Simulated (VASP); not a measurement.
Write the native input for VASP 6.6.1 that does the following.

```
Task                   : single point
Functional             : PBE
Potentials or basis    : VASP PAW PBE potentials, release 64 (Si, F)
Cutoff                 : 600 eV
k mesh                 : 6 × 6 × 6
Occupations            : gaussian, width 0.1 eV
Spin                   : no spin polarisation
Dipole correction      : no
Further INCAR settings : ALGO = Normal; EDIFF = 1e-06; NBANDS = 35
```

The structure of SiF3 lies in POSCAR:

```
SiF3
1.0
    4.2359421227      0.0000000000      0.0000000000
    0.0000000000      4.2359421227      0.0000000000
    0.0000000000      0.0000000000      4.2359421227
Si F
2 6
Direct
    0.0000000000      0.0000000000      1.0000000000
    0.5000000000      0.5000000000      0.5000000000
    0.0000000000      0.5000000000      0.2500000000
    0.0000000000      0.5000000000      0.7500000000
    0.2500000000      0.0000000000      0.5000000000
    0.7500000000      0.0000000000      0.5000000000
    0.5000000000      0.7500000000      0.0000000000
    0.5000000000      0.2500000000      0.0000000000
```

One way to write it, as run:

INCAR

```
SYSTEM = SiF3
PREC     = Accurate       ! precision mode
ENCUT    = 600            ! plane-wave cutoff, eV
EDIFF    = 1E-6           ! SCF threshold, eV
ISMEAR   = 0              ! smearing method
SIGMA    = 0.1            ! smearing width, eV
LREAL    = .FALSE.        ! projectors in reciprocal space
LASPH    = .TRUE.         ! aspherical terms in the spheres
NELM     = 120            ! most SCF steps
ALGO     = Normal         ! electronic algorithm
ISIF     = 2              ! what is computed and relaxed
LWAVE    = .FALSE.        ! write WAVECAR
LCHARG   = .FALSE.        ! write CHGCAR
GGA      = PE             ! functional
NBANDS   = 35             ! bands
GGA_COMPAT= .FALSE.
```

KPOINTS

```
regular mesh
0
G
  6 6 6
  0 0 0
```

Potentials or basis: VASP PAW PBE potentials, release 64 (Si, F).

The run is started by

```console
$ cat potpaw_PBE.64/Si/POTCAR potpaw_PBE.64/F/POTCAR > POTCAR
$ mpirun -np 1 vasp_std > vasp.out
```

Results of the run:

The pressure is -0.4 GPa and the band gap on the k mesh is zero (bands 25 and 26 overlap by 1.28 eV).

Wall time 98 s on 1 thread of Intel Xeon 8481C, with other jobs on the host, peak memory 0.22 GiB.
